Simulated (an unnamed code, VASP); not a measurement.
## B10Pt: VASP beside the unnamed code

File INCAR:

```
SYSTEM = B10Pt
PREC = Accurate
ENCUT = 640
EDIFF = 1E-7
ISMEAR = 0
SIGMA = 0.1
LREAL = .FALSE.
LASPH = .TRUE.
NELM = 120
ALGO = Normal
ISIF = 3
LWAVE = .FALSE.
LCHARG = .FALSE.
GGA = PE
IBRION = 2
NSW = 90
EDIFFG = -0.04
GGA_COMPAT = .FALSE.
NELMIN = 4
KPAR = 8
```

Contents of KPOINTS:

```
Automatic mesh
0
G
  6 6 4
  0 0 0
```

File POSCAR:

```
B10Pt
1.0
    4.9289799800      0.0000000000      0.0000000000
   -2.4644899900      4.2686218800      0.0000000000
    0.0000000000      0.0000000000      4.6465301200
B Pt
10 1
Direct
    0.3333333300      0.6666666700      0.5000000000
    0.6666666700      0.3333333300      0.5000000000
    0.4291831800      0.1792629200      0.5000000000
    0.8207370800      0.2499202500      0.5000000000
    0.7500797500      0.5708168200      0.5000000000
    0.1792629200      0.4291831800      0.5000000000
    0.2499202500      0.8207370800      0.5000000000
    0.5708168200      0.7500797500      0.5000000000
    0.3333333300      0.6666666700      0.0000000000
    0.6666666700      0.3333333300      0.0000000000
    0.0000000000      0.0000000000      0.5000000000
```

Input for the unnamed code:

```yaml
crystal:
  lattice:
    - [4.92897998, 0.0, 0.0]
    - [-2.46448999, 4.26862188, 0.0]
    - [0.0, 0.0, 4.64653012]
  atoms:
    - { symbol: B, position: [0.33333333, 0.66666667, 0.5] }
    - { symbol: B, position: [0.66666667, 0.33333333, 0.5] }
    - { symbol: B, position: [0.42918318, 0.17926292, 0.5] }
    - { symbol: B, position: [0.82073708, 0.24992025, 0.5] }
    - { symbol: B, position: [0.75007975, 0.57081682, 0.5] }
    - { symbol: B, position: [0.17926292, 0.42918318, 0.5] }
    - { symbol: B, position: [0.24992025, 0.82073708, 0.5] }
    - { symbol: B, position: [0.57081682, 0.75007975, 0.5] }
    - { symbol: B, position: [0.33333333, 0.66666667, 0.0] }
    - { symbol: B, position: [0.66666667, 0.33333333, 0.0] }
    - { symbol: Pt, position: [0.0, 0.0, 0.5] }
basis:
  ecutwfc: 420
kpoints:
  mp_grid: { grid: [6, 6, 4] }
hamiltonian:
  xc: pbe
scf:
  occupations: { method: gaussian, width: 0.1 }
  lower_state_search: "off"
output:
  forces: true
  stress: true
  eigenvalues: true
relax:
  adjacent_minimum: "off"
  f_tol: 0.04
  max_steps: 70
  cell: { stress_tol: 0.4 }
```

Alike in both runs: task relaxation of cell and atoms; functional PBE; k mesh 6 × 6 × 4; occupations gaussian, width 0.1 eV; no spin polarisation.

|  | VASP | unnamed code |
| --- | --- | --- |
| version | VASP 6.6.1 | unnamed code |
| potentials or method | VASP PAW PBE potentials, release 64 (B, Pt) | scalar-relativistic, plane waves, PAW |
| plane-wave cutoff (eV) | 640 | 420 |
| valence electrons in the cell | 40 | 48 |

|  | VASP | unnamed code | unnamed code less VASP |
| --- | --- | --- | --- |
| gap on the k mesh at the Fermi level, each at its own relaxed structure (eV) | none | none | - |
| relaxed volume (Å³/atom) | 10.36 | 10.34 | -0.018 |
| relaxed length of the cell vector where the two differ most in proportion (Å) | 6.511 | 6.506 | -0.0042 |

A gap of «none» marks a metal or a gap that the smearing closes. VASP's potentials hold 40 valence electrons a cell and the unnamed code's 48, so a difference there can come from the potentials and not from the codes.

Spin-orbit coupling is off throughout. Noted on VASP's run: the volume moved by over 15 %.

How long it took:

|  | VASP | unnamed code |
| --- | --- | --- |
| wall time | not given | 295 s |
| run on | 8 cores (one MPI rank each) | 1 thread |
| processor | AMD EPYC 7R13 (Zen 3) | Intel Xeon at 2.5 GHz (Skylake/Cascade Lake) |
| launch command | `mpirun -np 8 vasp_std > vasp.out` | `dft run input.yaml --threads 1 --pin off --max-ram 2560MiB --backend cpu --events-out ev --progress --plain --runs-dir out` |

Each run was timed once on a host shared with other jobs, which can slow it. The unnamed code's time covers its whole relaxation, of 21 steps. The unnamed code was a development build. These times show the scale of the cost.
